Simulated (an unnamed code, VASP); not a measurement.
## One calculation of ZnCdSe4S2, two programs

```
Zn Cd Se S
1.0
     4.67833    0.00000    0.00000
     0.00000    4.67833    0.00000
     0.00000    0.00000    9.04858
Zn Cd Se S
1 1 4 2
Direct
  0.00000 0.00000 0.50000
  0.00000 0.00000 0.00000
  0.00000 0.50000 0.00000
  0.50000 0.00000 0.00000
  0.00000 0.00000 0.72467
  0.00000 0.00000 0.27533
  0.50000 0.50000 0.76798
  0.50000 0.50000 0.23202
```

Change from the starting cell: species swapped into the Ba2ScCuO4 type (P4/mmm, No. 123).

Alike in both runs: task relaxation of cell and atoms; functional PBE; k mesh 4 × 4 × 2; occupations gaussian, width 0.2 eV; no spin polarisation.

```csv
,VASP,unnamed code
version,VASP 6.6.1,unnamed code
potentials or method,"VASP PAW PBE potentials, release 64 (Zn, Cd, Se, S), cutoff 600 eV","scalar-relativistic, plane waves, PAW"
valence electrons in the cell,60,108
```

VASP gave:

```
gap on the k mesh at the Fermi level, each at its own relaxed structure (eV) : none
relaxed volume (Å³/atom)                                                     : 36.42
relaxed length of the cell vector where the two differ most in proportion (Å)              : 5.360
```

Question: Which values does the unnamed code return?

Answer: gap on the k mesh at the Fermi level, each at its own relaxed structure (eV): none; relaxed volume (Å³/atom): 35.46; relaxed length of the cell vector where the two differ most in proportion (Å): 5.303.

A gap of «none» marks a metal or a gap that the smearing closes. VASP's potentials hold 60 valence electrons a cell and the unnamed code's 108, so a difference there can come from the potentials and not from the codes.

Noted on VASP's run: the volume moved by over 15 %.

Time and hardware:

- unnamed code: 291 s of wall time on 1 thread of an Arm Neoverse N1, started by `dft run input.yaml --threads 1 --pin off --max-ram 2560MiB --backend cpu --events-out ev --progress --plain --runs-dir out`.

Each time is that of a single run on a host shared with other jobs, which can slow it. The unnamed code's time covers its whole relaxation, of 13 steps. The unnamed code was a development build.
